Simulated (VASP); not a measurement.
Here is a VASP 6.6.1 calculation.

Contents of INCAR:

```
SYSTEM = WSe2
  PREC = Accurate
  ENCUT = 400
  EDIFF = 1E-6
  ISMEAR = 0
  SIGMA = 0.04
  LREAL = .False.
  LASPH = .True.
  NELM = 120
  ALGO = Normal
  ISIF = 2
  LWAVE = .False.
  LCHARG = .False.
  LDIPOL = .True.
  IDIPOL = 3
  DIPOL = 0.5 0.5 0.661
  GGA = CA
  NBANDS = 49
  GGA_COMPAT = .False.
  NELMDL = -8
```

File KPOINTS:

```
regular mesh
0
Gamma
  9 9 1
  0 0 0
```

POSCAR

```
WSe2
1.0
    0.0000000284      5.6243888269      0.0000000000
   -4.8708636190     -2.8121943889      0.0000000000
    0.0000000000      0.0000000000     24.6598223027
Se W
6 3
Direct
    0.8333333333      0.1666666667      0.5932666086
    0.5000000000      0.5000000000      0.5933552297
    0.1666666667      0.8333333333      0.5937525169
    0.8333333333      0.1666666667      0.7290785685
    0.5000000000      0.5000000000      0.7290499427
    0.1666666667      0.8333333333      0.7288300168
    0.1665278522      0.4990236793      0.6614455866
    0.8324958271      0.8334721478      0.6614455866
    0.5009763207      0.1675041729      0.6614455866
```

Potentials or basis: VASP PAW LDA potentials, release 64 (Se, W_sv).

Run with:

```console
$ cat potpaw_LDA.64/Se/POTCAR potpaw_LDA.64/W_sv/POTCAR > POTCAR
$ mpirun -np 1 vasp_std > vasp.out
```

**Question.** Estimate the band gap on the k mesh.

**Answer.** 1.68 eV.

**Question.** What does it give for the largest force?

**Answer.** 0.170 eV/Å.

Forces on the atoms (eV/Å):
```
Se   0.000  0.000  0.124
Se   0.000  0.000  0.107
Se   0.000  0.000  0.046
Se   0.000  0.000  0.076
Se   0.000  0.000  0.074
Se   0.000  0.000  0.077
W   -0.025 -0.011 -0.168
W    0.002  0.027 -0.168
W    0.022 -0.016 -0.168
```

Caveat: spin-orbit coupling is left out, which moves the levels of the heavy elements.

The LDA single point behind this (9 atoms in its input) took 14 min (wall time) on one MPI rank of Intel Xeon Platinum 8375C (Ice Lake). The host was shared, so the time is rough.
